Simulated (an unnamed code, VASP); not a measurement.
CaBC: VASP beside the unnamed code

The input INCAR:

```
  ALGO = Normal
  EDIFF = 1E-6
  ENCUT = 520
  GGA = PE
  ISIF = 2
  ISMEAR = -1
  LASPH = T
  LCHARG = F
  LREAL = F
  LWAVE = F
  NBANDS = 26
  NELM = 100
  PREC = Accurate
  SIGMA = 0.05
```

The input KPOINTS:

```
k-points
0
Gamma
  10 10 4
```

Contents of POSCAR:

```
CaBC
1.0
    2.9667538568      0.0000000000      0.0000000000
   -1.4833769284      2.5692842067      0.0000000000
    0.0000000000      0.0000000000      8.2054140000
Ca C B
2 2 2
Direct
   -0.0134660000     -0.0209860000      0.4976200000
   -0.0093820000     -0.0076250000     -0.0074250000
    0.3315440000      0.6641170000      0.2442190000
    0.6678150000      0.3329220000      0.7502410000
    0.3339440000      0.6575560000      0.7469040000
    0.6704270000      0.3410900000      0.2516380000
```

input.yaml

```yaml
crystal:
  lattice:
    - [2.9667538568, 0.0, 0.0]
    - [-1.4833769284, 2.5692842067, 0.0]
    - [0.0, 0.0, 8.205414]
  atoms:
    - { symbol: Ca, position: [-0.013466, -0.020986, 0.49762] }
    - { symbol: Ca, position: [-0.009382, -0.007625, -0.007425] }
    - { symbol: C, position: [0.331544, 0.664117, 0.244219] }
    - { symbol: C, position: [0.667815, 0.332922, 0.750241] }
    - { symbol: B, position: [0.333944, 0.657556, 0.746904] }
    - { symbol: B, position: [0.670427, 0.34109, 0.251638] }
hamiltonian:
  xc: pbe
  pseudopotentials: { kind: paw }
kpoints:
  mp_grid: { grid: [10, 10, 4] }
scf:
  occupations: { method: fermi_dirac, width: 0.05 }
output:
  forces: true
  stress: true
  eigenvalues: true
  write_density: true
  write_potential: true
  elf: true
  volumetric_format: npy
```

Change from the starting cell: atoms moved at random, drawn with an rms of 0.05 Å.

Alike in both runs: task single point; functional PBE; k mesh 10 × 10 × 4; occupations fermi-dirac, width 0.05 eV; no spin polarisation.

|  | VASP | unnamed code |
| --- | --- | --- |
| version | VASP 6.6.1 | unnamed code |
| potentials or method | VASP PAW PBE potentials, release 64 (Ca_sv, C, B) | unnamed-code PAW |
| plane-wave cutoff (eV) | 520 | 420 |
| valence electrons in the cell | 34 | 34 |

VASP gave:

```
gap on the k mesh at the Fermi level (eV)                     : none
pressure (GPa)                                                : 0.1
traceless stress, the component that is largest in VASP (GPa) : -0.94
rms of the force components (eV/Å)                            : 0.307
```

Estimate the unnamed code's values.

gap on the k mesh at the Fermi level (eV): none; pressure (GPa): -0.4; traceless stress, the component that is largest in VASP (GPa): -0.83; rms of the force components (eV/Å): 0.305.

Atom by atom the forces differ by 0.003 eV/Å (rms over components). A gap of «none» marks a metal or a gap that the smearing closes.

Run times:

- unnamed code: 15 s of wall time on 2 threads of an AMD EPYC 7R43 (Zen 3), started by `dft run input.yaml --threads 2 --pin off --max-ram 5120MiB --backend cpu --events-out ev --progress --plain --runs-dir out`.

Each run was timed once on a host shared with other jobs, which can slow it. A run may also have computed things that aren't shown. The unnamed code was a development build. These times show the scale of the cost.
